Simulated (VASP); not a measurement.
# TiSi (Fm-3m) in VASP: single point with PBE

Aim: the single point of TiSi with PBE.

All numbers are computed with VASP 6.6.1; they aren't measurements. Logs are shortened: lines on timing, memory, paths and dates and some standing lists are left out, and cuts for length are marked.

## 1. The cell of the first run

Symmetry: Fm-3m, No. 225, cubic system. Conventional cell: a = 5.076 Å, b = 5.076 Å, c = 5.076 Å, α = 90.00°, β = 90.00°, γ = 90.00°. Within 3.3 Å of Ti (site symmetry m-3m) lie 6 Si at 2.54 Å. Si (site symmetry m-3m) has 6 Ti at 2.54 Å within 3.3 Å.

## 2. Single point, PBE

Input file INCAR:

```
  ALGO = Normal
  EDIFF = 1E-6
  ENCUT = 500
  GGA = PE
  GGA_COMPAT = False
  ISIF = 2
  ISMEAR = 1
  LASPH = True
  LCHARG = True
  LELF = True
  LREAL = False
  LVHAR = True
  LWAVE = False
  NBANDS = 15
  NELM = 120
  PREC = Accurate
  SIGMA = 0.05
```

Input file KPOINTS:

```
k-points
0
Gamma
  15 15 15
```

Input file POSCAR:

```
TiSi
1.0
    0.0000000000      2.5380646279      2.5380646279
    2.5380646279      0.0000000000      2.5380646279
    2.5380646279      2.5380646279      0.0000000000
Ti Si
1 1
Direct
    0.0000000000      0.0000000000      0.0000000000
    0.5000000000      0.5000000000      0.5000000000
```

Potentials or basis: VASP PAW PBE potentials, release 64 (Ti_sv, Si).

Launch:

```bash
cat potpaw_PBE.64/Ti_sv/POTCAR potpaw_PBE.64/Si/POTCAR > POTCAR
mpirun -np 1 vasp_std > vasp.out
```

OUTCAR:

```text
EDIFF = 1E-6
   ENCUT = 500
   GGA = PE
   ISIF = 2
   ISMEAR = 1
   LASPH = True
   LREAL = False
   NELM = 120
   PREC = Accurate

 ion  position               nearest neighbor table
   1  0.000  0.000  0.000-   2 2.54   2 2.54   2 2.54   2 2.54   2 2.54   2 2.54
   2  0.500  0.500  0.500-   1 2.54   1 2.54   1 2.54   1 2.54   1 2.54   1 2.54

  LATTYP: Found a face centered cubic cell.
 ALAT       =     5.0761292558

  Lattice vectors:

 A1 = (   0.0000000000,   2.5380646279,   2.5380646279)
 A2 = (   2.5380646279,   0.0000000000,   2.5380646279)
 A3 = (   2.5380646279,   2.5380646279,   0.0000000000)

Analysis of symmetry for initial positions (statically):
=====================================================================
 Subroutine PRICEL returns:
 Original cell was already a primitive cell.

 Routine SETGRP: Setting up the symmetry group for a
 face centered cubic supercell.

 Subroutine GETGRP returns: Found 48 space group operations
 (whereof 48 operations were pure point group operations)
 out of a pool of 48 trial point group operations.

The static configuration has the point symmetry O_h .

Analysis of symmetry for dynamics (positions and initial velocities):
=====================================================================
 Subroutine PRICEL returns:
 Original cell was already a primitive cell.

 Routine SETGRP: Setting up the symmetry group for a
 face centered cubic supercell.

 Subroutine GETGRP returns: Found 48 space group operations
 (whereof 48 operations were pure point group operations)
 out of a pool of 48 trial point group operations.

The dynamic configuration has the point symmetry O_h .

 Subroutine INISYM returns: Found 48 space group operations
 (whereof 48 operations are pure point group operations),
 and found     1 'primitive' translations

----------------------------------------------------------------------------------------

                                     Primitive cell

  volume of cell :      32.6993

  direct lattice vectors                    reciprocal lattice vectors
     0.000000000  2.538064628  2.538064628    -0.197000500  0.197000500  0.197000500
     2.538064628  0.000000000  2.538064628     0.197000500 -0.197000500  0.197000500
     2.538064628  2.538064628  0.000000000     0.197000500  0.197000500 -0.197000500

  length of vectors
     3.589365419  3.589365419  3.589365419     0.341214875  0.341214875  0.341214875

  position of ions in fractional coordinates (direct lattice)
     0.000000000  0.000000000  0.000000000
     0.500000000  0.500000000  0.500000000

  ion indices of the primitive-cell ions
[... 87 lines left out ...]
   NUPDOWN=      -1.0000    fix difference up-down
   EMIN   =  10.00;   EMAX   =-10.00  energy-range for DOS
   EFERMI =   0.00;   METHOD = LEGACY
   ISMEAR =     1;   SIGMA  =   0.05  broadening in eV -4-tet -1-fermi 0-gaus
   EFERMI_NEDOS =   21; number of points for ismear=-14 and -15
   IALGO  =     38    algorithm
   IMIX   =      4    mixing-type and parameters
     AMIX     =   0.40;   BMIX     =  1.00
     AMIX_MAG =   1.60;   BMIX_MAG =  1.00
  volume/ion in A,a.u.               =      16.35       110.33
  Fermi-wavevector in a.u.,A,eV,Ry     =   1.290037  2.437816 22.642752  1.664195
  Thomas-Fermi vector in A             =   2.421893
   LORBIT       =      0    0 simple, 1 ext, 2 COOP (PROOUT), +10 PAW based schemes
   GGA     = PE    functional components
   LHFCALC =     F    Hartree Fock is set to
   AEXX    =    0.0000 exact exchange contribution
   IVDW    =     0    specifies the selected vdW correction
   LEPSILON=     F    determine dielectric tensor
   LRPA    =     F    only Hartree local field effects (RPA)
 non-spin polarized calculation
 Methfessel and Paxton  Order N= 1 SIGMA  =   0.05
  energy-cutoff  :      500.00
  volume of cell :       32.70
 maximum number of plane-waves:       869
   NGX = 13   NGY = 13   NGZ = 13

 number of electron      15.9999998 magnetization

 Free energy of the ion-electron system (eV)
  ---------------------------------------------------
  ext. energy  EPLUGINS =         0.00000000
  ---------------------------------------------------
  free energy    TOTEN  =       -14.13735124 eV

  energy without entropy =      -14.13710966  energy(sigma->0) =      -14.13727072

 E-fermi :   8.3584     XC(G=0): -11.1459

 val. band max:        8.3571111244   @ k =   0.2667   0.2000   0.0000
 cond. band min:       8.3901878027   @ k =   0.2000   0.1333   0.0000
 fundamental gap:      0.0330766783
 Fermi energy:         8.3583514231

 k-point     1 :       0.0000    0.0000    0.0000
  band No.  band energies     occupation
      1     -48.4911      2.00000
      2     -24.7343      2.00000
      3     -24.7343      2.00000
      4     -24.7343      2.00000
      5      -1.8913      2.00000
      6       8.3567      1.05738
      7       8.3567      1.05732
      8       8.3567      1.05717
      9       8.6875     -0.00000
     10       8.6875     -0.00000
     11      11.6808      0.00000
     12      11.6808      0.00000
     13      11.6808      0.00000
     14      18.2780      0.00000
[... 401 lines left out ...]
      2     -24.7623      2.00000
      3     -24.7433      2.00000
      4     -24.7424      2.00000
      5      -1.2139      2.00000
      6       7.0358      2.00000
      7       7.6573      2.00000
      8       8.0858      2.00000
      9       8.3902      0.12837
     10       8.9359     -0.00000
     11      11.6024      0.00000
     12      12.0535      0.00000
     13      12.9791      0.00000
     14      17.4139      0.00000
     15      18.3863      0.00000

 [... further k-points ...]

------------------------ aborting loop because EDIFF is reached ----------------------------------------

  FORCE on cell =-STRESS in cart. coord.  units (eV):
  Direction    XX          YY          ZZ          XY          YZ          ZX
  --------------------------------------------------------------------------------------
  -------------------------------------------------------------------------------------
  Total        0.2629300      0.2629300      0.2629300      0.0000000      0.0000000     -0.0000000
  in kB       12.8828733     12.8828733     12.8828733      0.0000000      0.0000000     -0.0000000
  external PRESSURE =      12.8828733 kB  Pullay stress =       0.0000000 kB

 VOLUME and BASIS-vectors are now :
 -----------------------------------------------------------------------------
  energy-cutoff  :      500.00
  volume of cell :       32.70
      direct lattice vectors                 reciprocal lattice vectors
     0.000000000  2.538064628  2.538064628    -0.197000500  0.197000500  0.197000500
     2.538064628  0.000000000  2.538064628     0.197000500 -0.197000500  0.197000500
     2.538064628  2.538064628  0.000000000     0.197000500  0.197000500 -0.197000500

 POSITION                                       TOTAL-FORCE (eV/Angst)
 -----------------------------------------------------------------------------------
      0.00000      0.00000      0.00000        -0.000000     -0.000000     -0.000000
      2.53806      2.53806      2.53806         0.000000      0.000000      0.000000
 -----------------------------------------------------------------------------------
    total drift:                               -0.000000     -0.000000      0.000000

  FREE ENERGIE OF THE ION-ELECTRON SYSTEM (eV)
  ---------------------------------------------------
  free  energy   TOTEN  =       -14.1373512415 eV

  energy  without entropy=      -14.1371096647  energy(sigma->0) =      -14.13727072
```

OSZICAR:

```text
N       E                     dE             d eps       ncg     rms          rms(c)
DAV:   1     0.108259808634E+03    0.10826E+03   -0.75918E+03  3600   0.110E+03
DAV:   2    -0.102686076252E+02   -0.11853E+03   -0.11279E+03  3775   0.301E+02
DAV:   3    -0.164028537651E+02   -0.61342E+01   -0.60209E+01  5369   0.654E+01
DAV:   4    -0.165734211650E+02   -0.17057E+00   -0.17042E+00  4135   0.991E+00
DAV:   5    -0.165790446317E+02   -0.56235E-02   -0.56233E-02  5411   0.167E+00    0.121E+01
DAV:   6    -0.143287936682E+02    0.22503E+01   -0.70042E+00  4665   0.365E+01    0.442E+00
DAV:   7    -0.141447805982E+02    0.18401E+00   -0.12445E+00  3887   0.142E+01    0.278E+00
DAV:   8    -0.141902702139E+02   -0.45490E-01   -0.18463E-01  4451   0.606E+00    0.188E+00
DAV:   9    -0.141373631241E+02    0.52907E-01   -0.74623E-02  3960   0.412E+00    0.365E-01
DAV:  10    -0.141375877949E+02   -0.22467E-03   -0.34920E-03  4419   0.476E-01    0.362E-01
DAV:  11    -0.141375488940E+02    0.38901E-04   -0.15875E-04  4608   0.150E-01    0.500E-01
DAV:  12    -0.141373479802E+02    0.20091E-03   -0.31461E-04  4230   0.173E-01    0.834E-02
DAV:  13    -0.141373513160E+02   -0.33359E-05   -0.17953E-05  3888   0.462E-02    0.512E-02
DAV:  14    -0.141373512415E+02    0.74511E-07   -0.27667E-07  2689   0.467E-03
   1 F= -.14137351E+02 E0= -.14137271E+02  d E =-.241577E-03
```

Wall time 56 s (1 thread of Intel Xeon 8481C, shared host); peak memory 0.2 GiB.

What came out:

* Free energy: -14.1374 eV
* Pressure: 1.3 GPa
* Band gap on the k mesh: zero (bands 8 and 9 overlap by 0.50 eV)

Levels at points of the mesh, in eV from the Fermi level:
```tsv
k point	band 5	band 6	band 7	band 8	band 9	band 10	band 11	band 12
(0.00, 0.00, 0.00)	-10.25	0.00	0.00	0.00	0.33	0.33	3.32	3.32
```

The gap in the log of VASP goes by the Fermi energy; the results here count the filled bands.